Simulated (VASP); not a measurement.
Input of a VASP 6.6.1 run:

INCAR

```
PREC = Accurate ; ENCUT = 520
EDIFF = 1E-7 ; ISMEAR = 0
SIGMA = 0.15 ; LREAL = F
LASPH = T ; NELM = 100
ALGO = Fast ; ISIF = 2
LWAVE = F ; LCHARG = F
GGA = CA ; NBANDS = 14
```

The input KPOINTS:

```
regular mesh
0
Gamma
  16 16 16
```

Contents of POSCAR:

```
TiAl
1.0
    3.3355139538      0.0000000000      0.0000000000
    0.0000000000      3.3355139538      0.0000000000
    0.0000000000      0.0000000000      2.8228454591
Ti Al
1 1
Direct
    0.0000000000      0.0000000000      0.0000000000
    0.5000000000      0.5000000000      0.5000000000
```

Potentials or basis: VASP PAW LDA potentials, release 64 (Ti_sv, Al).

Command:

```sh
$ cat potpaw_LDA.64/Ti_sv/POTCAR potpaw_LDA.64/Al/POTCAR > POTCAR
$ mpirun -np 1 vasp_std > vasp.out
```

(1) Predict the band gap on the k mesh.

(2) What does it give for the pressure?

## Answers

(1) zero (an odd number of electrons rules out a gap without spin polarisation).

(2) -2.4 GPa.

Run time: the LDA single point behind this (2 atoms in its input) took 12 min of wall time on one MPI rank of Intel Xeon 8259CL. The host was shared with other jobs, which can slow a run.
